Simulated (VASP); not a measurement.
# In16CO24 (a cell with a defect) in VASP: a series of runs

In16CO24 (a cell with a defect) is run at these levels: PBE; tasks: single point.

All numbers are computed with VASP 6.6.1; they aren't measurements. Logs are shortened: lines on timing, memory, paths and dates and some standing lists are left out, and cuts for length are marked.

**1. The cell of the first run**

The cell holds a defect, 41 atoms: a = 8.910 Å, b = 8.910 Å, c = 8.910 Å, α = 109.47°, β = 109.47°, γ = 109.47°.

**2. Single point, PBE**

INCAR

```
ALGO = Normal
EDIFF = 1E-6
ENCUT = 1000
GGA = PE
GGA_COMPAT = F
ISIF = 2
ISMEAR = -1
LASPH = T
LCHARG = F
LREAL = Auto
LWAVE = F
NBANDS = 204
NELM = 120
PREC = Accurate
SIGMA = 0.01
```

KPOINTS

```
k-points
0
Gamma
  1 1 1
```

POSCAR

```
In16CO24
1.0
   -5.1442825100      5.1442825100      5.1442825100
    5.1442825100     -5.1442825100      5.1442825100
    5.1442825100      5.1442825100     -5.1442825100
In O C
16 24 1
Direct
    0.2934485999      0.5223017971      0.7606608876
    0.7234334414      0.4631768367      0.2509872849
    0.0137046323      0.5012164466      0.0060637222
    0.0057461852     -0.0008881705      0.5015511872
    0.7627986978      0.2950313279      0.5434059064
    0.2642723251      0.7183225246      0.4592066037
    0.7915109623      0.0423858914      0.7281299176
    0.2158972603      0.9654559193      0.2591567429
    0.5341130653      0.7335392239      0.2794785273
    0.7506589097      0.7626285089      0.0462587347
    0.5045967042      0.0136134631      0.0764062820
    0.4964613617      0.4872590094      0.4965167630
    0.2519641947      0.2103449797      0.9662194855
    0.4773602529      0.2436182301      0.7275897062
    0.9898895502      0.2637268652      0.2344361916
    0.0046041406      0.7473219040      0.7905749717
    0.5400263292      0.7484759036      0.5213003941
    0.7680848578      0.5407405201      0.5352603584
    0.5151733006      0.2252907957      0.9756000939
    0.7785060389      0.7246137810      0.2751983386
    0.2375323473      0.4755700130      0.4892120515
    0.2539288030     -0.0078277194      0.0365904282
    0.4535523653      0.4481016537      0.2228839489
    0.9552831693      0.7225512971      1.0028727019
    0.7617942818      0.2418316835      0.2915527087
    0.9757537597      0.5111969444      0.2410988311
    0.2409489560      0.9592072345      0.5172494891
    0.0412482206      0.2621162421      0.0081021017
    0.0580621300      0.5201694298      0.7695919678
    0.7231603227      0.9903234300      0.9959061327
    0.2797237510      0.7399963926      0.2255664415
    0.9934333875      0.9535057592      0.7254105879
    0.7459118920      0.2854566205      0.7758590226
    0.4416810305      0.8644645762      0.7746376666
    0.2328526860      0.2646308785      0.7401780506
    0.4886018595      0.7546946523      0.0388428317
    0.0083799830      0.0420999429      0.2734270517
    0.7658660838      0.0375357496      0.4800799713
    0.5497907618      0.5305601888      0.7777029143
    0.4652873351      0.2205256025      0.4551737770
    0.6148659203      0.9547657988      0.8328183749
```

Potentials or basis: VASP PAW PBE potentials, release 64 (In_d, O_h, C_h).

On the command line:

```
$ cat potpaw_PBE.64/In_d/POTCAR potpaw_PBE.64/O_h/POTCAR potpaw_PBE.64/C_h/POTCAR > POTCAR
$ mpirun -np 1 vasp_gam > vasp.out
```

OUTCAR:

```text
EDIFF = 1E-6
   ENCUT = 1000
   GGA = PE
   ISIF = 2
   ISMEAR = -1
   LASPH = T
   LREAL = Auto
   NELM = 120
   PREC = Accurate

 ion  position               nearest neighbor table
   1  0.293  0.522  0.761-  35 2.10  29 2.12  21 2.16  36 2.18  39 2.21  10 3.36  14 3.39  12 3.41
                             6 3.65  11 3.66  16 3.78  13 3.79   9 3.80   4 3.81   3 3.82  15 3.85
   2  0.723  0.463  0.251-  20 2.13  26 2.18  19 2.20  25 2.23  18 2.24  23 2.29  11 3.30   9 3.36
                             5 3.39  15 3.42  12 3.44  13 3.45  10 3.69  14 3.82   3 3.90   4 3.91
   3  0.014  0.501  0.006-  33 2.16  31 2.18  24 2.21  26 2.21  28 2.23  29 2.32   6 3.31  16 3.37
                             7 3.37   5 3.38  15 3.39   8 3.40   9 3.80   1 3.82  10 3.83  13 3.86
   4  0.006  0.999  0.502-  35 2.19  32 2.19  37 2.20  20 2.20  27 2.21  38 2.23   7 3.23   8 3.30
                            10 3.32  13 3.39  14 3.43   9 3.45   1 3.81  15 3.87   2 3.91   5 3.93
   5  0.763  0.295  0.543-  25 2.13  33 2.15  38 2.18  18 2.20  40 2.27  29 2.29   7 3.23  16 3.30
                            12 3.36   3 3.38   2 3.39  11 3.42  14 3.45   1 3.89  15 3.92   4 3.93
   6  0.264  0.718  0.459-  27 2.13  31 2.20  21 2.21  26 2.22  17 2.23  34 2.31   9 3.30   3 3.31
                             8 3.31  15 3.33  12 3.39   1 3.65  14 3.85   7 3.87   4 3.94   2 3.97
   7  0.792  0.042  0.728-  38 2.13  41 2.15  32 2.20  33 2.26  28 2.27  17 2.32   4 3.23   5 3.23
                             9 3.34   3 3.37  13 3.40  15 3.71  14 3.79  16 3.80   6 3.87
   8  0.216  0.965  0.259-  40 2.13  22 2.19  37 2.20  31 2.22  27 2.26  24 2.26   4 3.30   6 3.31
                            10 3.40   3 3.40  16 3.42  14 3.43  11 3.46  12 3.81  15 3.85  13 3.95
   9  0.534  0.734  0.279-  17 2.10  36 2.13  31 2.18  20 2.22  23 2.22  38 2.32  10 3.29   6 3.30
                             7 3.34   2 3.36  12 3.38   4 3.45  11 3.56   1 3.80   3 3.80  13 3.83
  10  0.751  0.763  0.046-  24 2.10  20 2.13  39 2.14  30 2.29  36 2.29  37 2.30   9 3.29   4 3.32
                             1 3.36   8 3.40  11 3.63  15 3.68   2 3.69  16 3.71  14 3.81   3 3.83
  11  0.505  0.014  0.076-  22 2.07  25 2.10  36 2.17  34 2.33  19 2.33  30 2.33  41 2.64   2 3.30
                            13 3.38   5 3.42   8 3.46   9 3.56  15 3.62  10 3.63  16 3.65   1 3.66
  12  0.496  0.487  0.497-  17 2.15  18 2.18  40 2.18  23 2.22  21 2.25  39 2.26   5 3.36   9 3.38
                             6 3.39   1 3.41   2 3.44  14 3.46  15 3.70  16 3.71   8 3.81  13 3.87
  13  0.252  0.210  0.966-  23 2.11  35 2.19  28 2.19  22 2.24  32 2.25  19 2.28  11 3.38   4 3.39
                            14 3.39   7 3.40  16 3.41   2 3.45   1 3.79   9 3.83   3 3.86  12 3.87
  14  0.477  0.244  0.728-  33 2.16  19 2.19  27 2.24  39 2.26  35 2.28  40 2.33   1 3.39  13 3.39
                             8 3.43   4 3.43   5 3.45  12 3.46   7 3.79  10 3.81   2 3.82   6 3.85
  15  0.990  0.264  0.234-  21 2.15  37 2.16  28 2.21  25 2.22  26 2.23  30 2.33   6 3.33   3 3.39
                             2 3.42  11 3.62  10 3.68  12 3.70   7 3.71   1 3.85   8 3.85   4 3.87
  16  0.005  0.747  0.791-  18 2.10  32 2.13  24 2.14  29 2.19  22 2.20   5 3.30   3 3.37  13 3.41
                             8 3.42  11 3.65  10 3.71  12 3.71   1 3.78   7 3.80   2 3.93   4 3.94
  17  0.540  0.748  0.521-   9 2.10  12 2.15   6 2.23   7 2.32
  18  0.768  0.541  0.535-  16 2.10  12 2.18   5 2.20   2 2.24
  19  0.515  0.225  0.976-  14 2.19   2 2.20  13 2.28  11 2.33
  20  0.779  0.725  0.275-  10 2.13   2 2.13   4 2.20   9 2.22
  21  0.238  0.476  0.489-  15 2.15   1 2.16   6 2.21  12 2.25
  22  0.254  0.992  0.037-  11 2.07   8 2.19  16 2.20  13 2.24
[... 9 lines left out ...]
  32  0.993  0.954  0.725-  16 2.13   4 2.19   7 2.20  13 2.25
  33  0.746  0.285  0.776-   5 2.15   3 2.16  14 2.16   7 2.26
  34  0.442  0.864  0.775-  41 1.29   6 2.31  11 2.33
  35  0.233  0.265  0.740-   1 2.10  13 2.19   4 2.19  14 2.28
  36  0.489  0.755  0.039-   9 2.13  11 2.17   1 2.18  10 2.29
  37  0.008  0.042  0.273-  15 2.16   4 2.20   8 2.20  10 2.30
  38  0.766  0.038  0.480-   7 2.13   5 2.18   4 2.23   9 2.32
  39  0.550  0.531  0.778-  10 2.14   1 2.21  12 2.26  14 2.26
  40  0.465  0.221  0.455-   8 2.13  12 2.18   5 2.27  14 2.33
  41  0.615  0.955  0.833-  34 1.29  30 1.30   7 2.15  11 2.64

  LATTYP: Found a body centered cubic cell.
 ALAT       =    10.2885650200

  Lattice vectors:

 A1 = (  -5.1442825100,   5.1442825100,   5.1442825100)
 A2 = (   5.1442825100,  -5.1442825100,   5.1442825100)
 A3 = (   5.1442825100,   5.1442825100,  -5.1442825100)

Analysis of symmetry for initial positions (statically):
=====================================================================
 Subroutine PRICEL returns:
 Original cell was already a primitive cell.

 Routine SETGRP: Setting up the symmetry group for a
 body centered cubic supercell.

 Subroutine GETGRP returns: Found  1 space group operations
 (whereof  1 operations were pure point group operations)
 out of a pool of 48 trial point group operations.

The static configuration has the point symmetry C_1 .

Analysis of symmetry for dynamics (positions and initial velocities):
=====================================================================
 Subroutine PRICEL returns:
 Original cell was already a primitive cell.
[... 128 lines left out ...]
     0.097195284  0.097195284  0.000000000     0.000000000  0.000000000  1.000000000

  Length of vectors
     0.137454889  0.137454889  0.137454889

  Shift w.r.t. Gamma in fractional coordinates (k-lattice)
     0.000000000  0.000000000  0.000000000

 Subroutine IBZKPT returns following result:
 ===========================================

 Found      1 irreducible k-points:

 Following reciprocal coordinates:
            Coordinates               Weight
  0.000000  0.000000  0.000000      1.000000
   k-points           NKPTS =      1   k-points in BZ     NKDIM =      1   number of bands    NBANDS=    204
   number of dos      NEDOS =    301   number of ions     NIONS =     41
   total plane-waves  NPLWV = 884736
   dimension x,y,z NGX =    96 NGY =   96 NGZ =   96
   dimension x,y,z NGXF=   192 NGYF=  192 NGZF=  192
   ions per type =              16  24   1
   NGX,Y,Z   is equivalent  to a cutoff of  17.91, 17.91, 17.91 a.u.
   NGXF,Y,Z  is equivalent  to a cutoff of  35.82, 35.82, 35.82 a.u.
 SYSTEM =  unknown system
   PREC   = accura    normal or accurate (medium, high low for compatibility)
   ISTART =      0    job   : 0-new  1-cont  2-samecut
   ICHARG =      2    charge: 1-file 2-atom 10-const
   ISPIN  =      1    spin polarized calculation?
   LNONCOLLINEAR =      F non collinear calculations
   LSORBIT =      F    spin-orbit coupling
   LASPH  =      T    aspherical Exc in radial PAW
   ENCUT  = 1000.0 eV  73.50 Ry    8.57 a.u.  22.97 22.97 22.97*2*pi/ulx,y,z
   NELM   =    120;   NELMIN=  2; NELMDL= -5     # of ELM steps
   EDIFF  = 0.1E-05   stopping-criterion for ELM
   LREAL  =      T    real-space projection
   EDIFFG = 0.1E-04   stopping-criterion for IOM
   NSW    =      0    number of steps for IOM
   IBRION =     -1    ionic relax: 0-MD 1-quasi-New 2-CG
   NFREE  =      0    steps in history (QN), initial steepest desc. (CG)
   ISIF   =      2    stress and relaxation
   ISYM   =      2    0-nonsym 1-usesym 2-fastsym
   POTIM  = 0.5000    time-step for ionic-motion
   TEBEG  =    0.0;   TEEND  =   0.0 temperature during run
   PSTRESS=    0.0 pullay stress
   NELECT =     356.0000    total number of electrons
   NUPDOWN=      -1.0000    fix difference up-down
   EMIN   =  10.00;   EMAX   =-10.00  energy-range for DOS
   EFERMI =   0.00;   METHOD = LEGACY
   ISMEAR =    -1;   SIGMA  =   0.01  broadening in eV -4-tet -1-fermi 0-gaus
   EFERMI_NEDOS =   21; number of points for ismear=-14 and -15
   IALGO  =     38    algorithm
   IMIX   =      4    mixing-type and parameters
     AMIX     =   0.40;   BMIX     =  1.00
     AMIX_MAG =   1.60;   BMIX_MAG =  1.00
  volume/ion in A,a.u.               =      13.28        89.63
  Fermi-wavevector in a.u.,A,eV,Ry     =   1.420845  2.685008 27.467447  2.018800
  Thomas-Fermi vector in A             =   2.541717
   LORBIT       =      0    0 simple, 1 ext, 2 COOP (PROOUT), +10 PAW based schemes
   GGA     = PE    functional components
   LHFCALC =     F    Hartree Fock is set to
   AEXX    =    0.0000 exact exchange contribution
   IVDW    =     0    specifies the selected vdW correction
   LEPSILON=     F    determine dielectric tensor
   LRPA    =     F    only Hartree local field effects (RPA)
 non-spin polarized calculation
  energy-cutoff  :     1000.00
  volume of cell :      544.55
 maximum number of plane-waves:     19508
 NGX is ok and might be reduce to    90
   NGX = 45   NGY = 45   NGZ = 45

 number of electron     356.0000007 magnetization

 Free energy of the ion-electron system (eV)
  ---------------------------------------------------
  ext. energy  EPLUGINS =         0.00000000
  ---------------------------------------------------
  free energy    TOTEN  =      -229.10340089 eV

  energy without entropy =     -229.10340089  energy(sigma->0) =     -229.10340089

 E-fermi :   7.2572     XC(G=0): -10.8700

 val. band max:        6.9721052416   @ k =   0.0000   0.0000   0.0000
 cond. band min:       9.2527671612   @ k =   0.0000   0.0000   0.0000
 fundamental gap:      2.2806619195
 Fermi energy:         7.2572322118

 k-point     1 :       0.0000    0.0000    0.0000
  band No.  band energies     occupation
      1     -16.3527      2.00000
      2     -13.8274      2.00000
      3     -12.1207      2.00000
      4     -11.8461      2.00000
      5     -11.7242      2.00000
      6     -11.6263      2.00000
[... 182 lines left out ...]
    189      10.9013      0.00000
    190      10.9289      0.00000
 [bands above 190 left out]

------------------------ aborting loop because EDIFF is reached ----------------------------------------

  FORCE on cell =-STRESS in cart. coord.  units (eV):
  Direction    XX          YY          ZZ          XY          YZ          ZX
  --------------------------------------------------------------------------------------
  -------------------------------------------------------------------------------------
  Total       27.5979459     23.7369512     24.6248966      3.7272466     -2.7743462     -2.5811302
  in kB       81.1994183     69.8394958     72.4520325     10.9664052     -8.1627561     -7.5942706
  external PRESSURE =      74.4969822 kB  Pullay stress =       0.0000000 kB

 VOLUME and BASIS-vectors are now :
 -----------------------------------------------------------------------------
  energy-cutoff  :     1000.00
  volume of cell :      544.55
      direct lattice vectors                 reciprocal lattice vectors
    -5.144282510  5.144282510  5.144282510     0.000000000  0.097195284  0.097195284
     5.144282510 -5.144282510  5.144282510     0.097195284  0.000000000  0.097195284
     5.144282510  5.144282510 -5.144282510     0.097195284  0.097195284  0.000000000

 POSITION                                       TOTAL-FORCE (eV/Angst)
 -----------------------------------------------------------------------------------
      5.09034      2.73577      0.28340         0.005495     -0.004307      0.006550
     -0.04768      2.62998      4.81311         0.010112      0.002462      0.004667
      2.53909     -2.47670      2.61771        -0.003106      0.003294      0.009226
      7.69027     -2.53003      2.58915         0.004749     -0.005534     -0.004756
      0.38911      5.20176      2.64634        -0.001607      0.017510      0.007321
      4.69805      0.02653      2.69246        -0.002252      0.007202     -0.011662
[... 33 lines left out ...]
      1.08242      3.60067      1.18647        -0.001797      0.002302      0.002608
      6.03279      2.53571      3.79038        -0.007014     -0.007065      0.027381
 -----------------------------------------------------------------------------------
    total drift:                               -0.023592      0.018205     -0.002629

  FREE ENERGIE OF THE ION-ELECTRON SYSTEM (eV)
  ---------------------------------------------------
  free  energy   TOTEN  =      -229.1034008927 eV

  energy  without entropy=     -229.1034008927  energy(sigma->0) =     -229.10340089
```

It took 14 min on 1 thread of Intel Xeon Platinum 8259CL at 2.50GHz (Skylake/Cascade Lake), shared host; peak memory 1.6 GiB.

What came out:

```yaml
Free_energy: -229.1034 eV
Pressure: 7.4 GPa
Largest_force: 0.044 eV/Å
Band_gap_on_the_k_mesh: 2.28 eV
```

Forces in eV/Å, atoms in the order of the input:
```
In   0.005 -0.004  0.007
In   0.010  0.002  0.005
In  -0.003  0.003  0.009
In   0.005 -0.006 -0.005
In  -0.002  0.018  0.007
In  -0.002  0.007 -0.012
In   0.023  0.010 -0.036
In  -0.021  0.004 -0.010
In   0.003 -0.012  0.000
In   0.008 -0.017  0.011
In   0.006 -0.004 -0.006
In   0.004  0.002 -0.015
In  -0.007  0.004  0.012
In  -0.002 -0.002 -0.007
In  -0.013 -0.005 -0.008
In   0.000 -0.005  0.001
O    0.029  0.024  0.000
O   -0.005 -0.009  0.012
O   -0.017  0.005 -0.004
O    0.008  0.013 -0.001
O    0.004  0.009  0.000
O    0.009 -0.013 -0.006
O    0.004  0.000 -0.003
O    0.000  0.006 -0.001
O   -0.007  0.016  0.013
O    0.013 -0.007 -0.002
O    0.011  0.009 -0.006
O   -0.004  0.002 -0.004
O   -0.003  0.006 -0.004
O   -0.005  0.023 -0.001
O   -0.012 -0.013  0.023
O    0.000 -0.002 -0.001
O    0.007  0.002 -0.006
O   -0.005 -0.014 -0.016
O   -0.004 -0.001 -0.008
O   -0.002 -0.006  0.006
O    0.006 -0.013  0.002
O   -0.020 -0.020  0.011
O   -0.010 -0.004  0.012
O   -0.002  0.002  0.003
C   -0.007 -0.007  0.027
```

Stress tensor (GPa, compression positive):
```
 8.12  1.10 -0.76
 1.10  6.98 -0.82
-0.76 -0.82  7.25
```

Caveat: the k points lie up to 0.86 Å⁻¹ apart; spin-orbit coupling is left out, which moves the levels of the heavy elements.

**3. Single point, PBE**

INCAR

```
SYSTEM = In16CO24
  PREC = Accurate
  ENCUT = 1000
  EDIFF = 1E-6
  ISMEAR = -1
  SIGMA = 0.01
  LREAL = Auto
  LASPH = .True.
  NELM = 120
  ALGO = Normal
  ISIF = 2
  LWAVE = .False.
  LCHARG = .True.
  GGA = PE
  LELF = .True.
  LVHAR = .True.
  NBANDS = 204
  GGA_COMPAT = .False.
```

KPOINTS

```
regular mesh
0
Gamma
  1 1 1
  0 0 0
```

POSCAR

```
In16CO24
1.0
   -5.1442825100      5.1442825100      5.1442825100
    5.1442825100     -5.1442825100      5.1442825100
    5.1442825100      5.1442825100     -5.1442825100
In O C
16 24 1
Direct
    0.2717038765      0.5308368066      0.7486733072
    0.7222940211      0.4705083742      0.2583354428
    0.0076647229      0.5022694603      0.0077988524
    0.0052199699      0.0056816475      0.5032412188
    0.7542217972      0.2837804878      0.5430967282
    0.2264946565      0.7024942726      0.4631089944
    0.8243631627      0.0614828209      0.7812313947
    0.2164022870      0.9548152712      0.2501800781
    0.5393708442      0.7534908887      0.2748604878
    0.7691877327      0.8031522359      0.0500849243
    0.5008005480     -0.0019962939      0.0128050899
    0.4473057216      0.4262625538      0.4329501725
    0.2617368889      0.2174980666      0.9659432565
    0.4668513044      0.2121108236      0.7187591258
    0.9641598202      0.2527161946      0.2298668469
    0.0261049038      0.7478404408      0.7817314644
    0.5044550907      0.7252228066      0.5134199949
    0.7597935169      0.5376041255      0.5337119403
    0.5155691770      0.2308979916      0.9740689766
    0.7801752707      0.7327013034      0.2681784092
    0.2259417125      0.4478291182      0.4705074994
    0.2754191663      0.0081792747      0.0541491451
    0.4603999674      0.4683231326      0.2177973309
    0.9520663942      0.7217833571      0.9920907318
    0.7353148846      0.2287155687      0.2864444161
    0.9595390592      0.5013984934      0.2341631700
    0.2297747057      0.9504848325      0.5064571191
    0.0675742437      0.2838836120      0.0292916456
    0.0345346508      0.4907279091      0.7691671273
    0.7372386708      1.0168543407      0.9880332175
    0.2787856221      0.7330339056      0.2359206551
    1.0197575638      0.9681750546      0.7334952916
    0.7381897267      0.2660880302      0.7839234125
    0.2629373479      0.7701416072      0.7316262263
    0.2606657969      0.2865347106      0.7397183169
    0.4964247191      0.7463791097      0.0201003735
    0.0245033199      0.0522239009      0.2837502601
    0.7640413396      0.0311409802      0.5012169326
    0.5999543171      0.6650936245      0.7346843788
    0.4656898208      0.2153927196      0.4727277313
    0.6320500466      0.7801330880      0.6764575999
```

Potentials or basis: VASP PAW PBE potentials, release 64 (In_d, O_h, C_h).

On the command line:

```
$ cat potpaw_PBE.64/In_d/POTCAR potpaw_PBE.64/O_h/POTCAR potpaw_PBE.64/C_h/POTCAR > POTCAR
$ mpirun -np 1 vasp_gam > vasp.out
```

Wall time 15 min (1 thread of Intel Xeon Platinum 8259CL at 2.50GHz (Skylake/Cascade Lake), shared host); peak memory 1.6 GiB.

It converged, with:

```yaml
Free_energy: -229.1033 eV
Pressure: 7.5 GPa
Largest_force: 0.044 eV/Å
Band_gap_on_the_k_mesh: 2.28 eV
```

Forces on the atoms (eV/Å):
```
In   0.002  0.009  0.005
In  -0.009 -0.001  0.009
In   0.000  0.011  0.004
In   0.007  0.005  0.007
In   0.005 -0.006  0.020
In  -0.009  0.007  0.005
In  -0.015 -0.003 -0.042
In   0.006  0.004 -0.022
In   0.012  0.003 -0.010
In  -0.012 -0.006 -0.011
In  -0.013  0.025 -0.004
In  -0.015 -0.007  0.008
In  -0.019 -0.004  0.002
In   0.010 -0.007 -0.002
In   0.001  0.004  0.003
In   0.001  0.003  0.002
O    0.003 -0.035  0.010
O    0.020 -0.005 -0.004
O    0.006  0.009  0.012
O   -0.011  0.006 -0.003
O    0.003  0.005  0.004
O    0.003 -0.005  0.003
O    0.009 -0.017  0.009
O   -0.010 -0.009 -0.007
O   -0.001 -0.003 -0.004
O   -0.007 -0.015 -0.002
O    0.002 -0.008 -0.001
O    0.019  0.019  0.009
O    0.005 -0.001 -0.010
O   -0.033 -0.025 -0.001
O   -0.003  0.012  0.001
O   -0.005 -0.006 -0.010
O    0.002  0.001 -0.001
O    0.013  0.002  0.010
O    0.004 -0.008 -0.006
O   -0.003 -0.010 -0.001
O    0.014  0.013  0.022
O    0.005 -0.002 -0.002
O    0.012  0.009  0.001
O   -0.007  0.012 -0.007
C    0.010  0.024  0.003
```

Stress tensor (GPa, compression positive):
```
8.13 1.09 0.76
1.09 7.00 0.82
0.76 0.82 7.23
```

Levels at points of the mesh, in eV from the valence-band top:
```csv
k point,band 174,band 175,band 176,band 177,band 178,band 179,band 180,band 181,band 182,band 183
"(0.00, 0.00, 0.00)",-1.59,-1.57,-1.48,-1.22,0.00,2.28,2.93,3.08,3.43,3.50
```

Caveat: the k points lie up to 0.86 Å⁻¹ apart; spin-orbit coupling is left out, which moves the levels of the heavy elements.
